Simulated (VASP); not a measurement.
The system is Si5PdW2.

```
CELL_PARAMETERS angstrom
3.25864 0.01919 -0.00804
0.01919 3.25053 0.03647
-0.02648 0.12014 10.61765
ATOMIC_POSITIONS crystal
Si 0.45367 0.48060 0.86937
Si 0.00094 0.02621 0.74116
Si 0.51918 0.48023 0.12457
Si 0.99589 0.02131 0.25539
Si 0.04922 0.01189 0.52491
Pd 0.98945 0.98540 0.99301
W 0.54196 0.51826 0.64338
W 0.44968 0.47610 0.34820
```

- Program: VASP 6.6.1
- Task: relaxation of cell and atoms
- Functional: PBE
- Potentials or basis: VASP PAW PBE potentials, release 64 (Si, Pd, W_sv)
- Cutoff: 500 eV
- k mesh: 6 × 6 × 2
- Occupations: gaussian, width 0.2 eV
- Spin: no spin polarisation

At the start: pressure 7.9 GPa; volume 14.06 Å³/atom.

Problem. Where does the relaxation end?

Solution. Over 42 steps the energy falls by 150.8 meV/atom and the volume is 14.09 Å³/atom (+0.3 %); space group P1 (No. 1, to 0.1 Å) before, P4/mmm (No. 123, to 0.1 Å).

Step by step:
```tsv
step	energy change (eV)	largest force (eV/Å)	pressure (GPa)	volume (Å³)
1	0.0000	3.4989	7.86	112.45
3	-0.8301	1.2201	-6.60	118.54
5	-1.0301	0.5852	0.70	113.28
7	-1.1079	0.4251	0.67	113.08
9	-1.1488	0.3243	-2.37	114.48
11	-1.1789	0.2649	0.48	112.57
13	-1.1931	0.1389	0.15	112.74
15	-1.1983	0.1023	-0.70	113.16
17	-1.2000	0.0756	0.09	112.69
19	-1.2015	0.0665	0.10	112.73
21	-1.2025	0.0599	-0.46	113.05
23	-1.2033	0.0682	-0.15	112.87
25	-1.2033	0.0711	-0.05	112.80
27	-1.2041	0.0431	0.16	112.69
29	-1.2041	0.0441	0.24	112.64
31	-1.2047	0.0428	-0.19	112.87
33	-1.2053	0.0431	-0.01	112.74
35	-1.2056	0.0411	0.06	112.69
37	-1.2058	0.0707	0.32	112.57
39	-1.2062	0.0404	0.04	112.72
41	-1.2064	0.0251	-0.10	112.80
42	-1.2066	0.0232	-0.03	112.76
```

Final structure:
```
Si Pd W
1.0
     3.24971   -0.00089    0.00443
     0.00063    3.25058    0.00203
     0.01796    0.00399   10.67426
Si Pd W
5 1 2
Direct
  0.50088 0.50140 0.87836
  0.00247 0.00179 0.74987
  0.49825 0.49848 0.12167
  0.99827 0.99844 0.25004
  0.00012 0.00000 0.49997
  0.99921 0.99963 0.00008
  0.50349 0.50189 0.64135
  0.49732 0.49836 0.35866
```

Time and hardware: the PBE cell relaxation behind this (8 atoms in its input) took 17 min (wall time) on 8 MPI ranks of AMD EPYC 7R43 (Zen 3). Command: `mpirun -np 8 vasp_std > vasp.out`. The host was shared with other jobs, which can slow a run.
